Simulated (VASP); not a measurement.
Input of a VASP 6.6.1 run:

File INCAR:

```
SYSTEM = TlPdN
PREC     = Accurate       ! precision mode
ENCUT    = 600            ! plane-wave cutoff, eV
EDIFF    = 1E-7           ! SCF threshold, eV
ISMEAR   = 0              ! smearing method
SIGMA    = 0.15           ! smearing width, eV
LREAL    = .FALSE.        ! projectors in reciprocal space
LASPH    = .TRUE.         ! aspherical terms in the spheres
NELM     = 120            ! most SCF steps
ALGO     = Normal         ! electronic algorithm
ISIF     = 3              ! what is computed and relaxed
LWAVE    = .FALSE.        ! write WAVECAR
LCHARG   = .FALSE.        ! write CHGCAR
GGA      = PE             ! functional
IBRION   = 2              ! ionic algorithm
NSW      = 36             ! ionic steps
EDIFFG   = -0.08          ! ionic threshold
GGA_COMPAT= .FALSE.      
NELMIN   = 4
```

Contents of KPOINTS:

```
Automatic mesh
0
G
  4 4 3
  0 0 0
```

The input POSCAR:

```
TlPdN
1.0
    3.6365357400      0.0000000000      0.0000000000
    0.0000000000      3.6365357400      0.0000000000
    0.0000000000      0.0000000000      4.4580019800
Tl Pd N
1 1 1
Direct
    0.0000000000      0.0000000000      0.0000000000
    0.5000000000      0.5000000000      0.0000000000
    0.0000000000      0.0000000000      0.5000000000
```

Potentials or basis: VASP PAW PBE potentials, release 64 (Tl_d, Pd, N).

The run is started by

```sh
$ cat potpaw_PBE.64/Tl_d/POTCAR potpaw_PBE.64/Pd/POTCAR potpaw_PBE.64/N/POTCAR > POTCAR
$ mpirun -np 1 vasp_std > vasp.out
```

(1) Predict the space group after relaxing (to 0.1 Å).

(2) Estimate the relaxed volume.

(3) What does it give for the relaxed cell?

(4) What does it give for the band gap on the k mesh?

## Answers

(1) P4/mmm (No. 123).

(2) 21.53 Å³/atom.

(3) a = 3.948 Å, b = 3.948 Å, c = 4.144 Å, α = 90.00°, β = 90.00°, γ = 90.00°.

(4) zero (bands 14 and 15 overlap by 0.89 eV).

Caveat: the k points lie up to 0.51 Å⁻¹ apart in the final cell, too coarse for converged energies and pressures of a metal; spin-orbit coupling is left out, which moves the levels of the heavy elements.

The PBE cell relaxation behind this (3 atoms in its input) took 2.1 min of wall time on one MPI rank of Intel Xeon 8481C. The host was shared, so the time is rough.
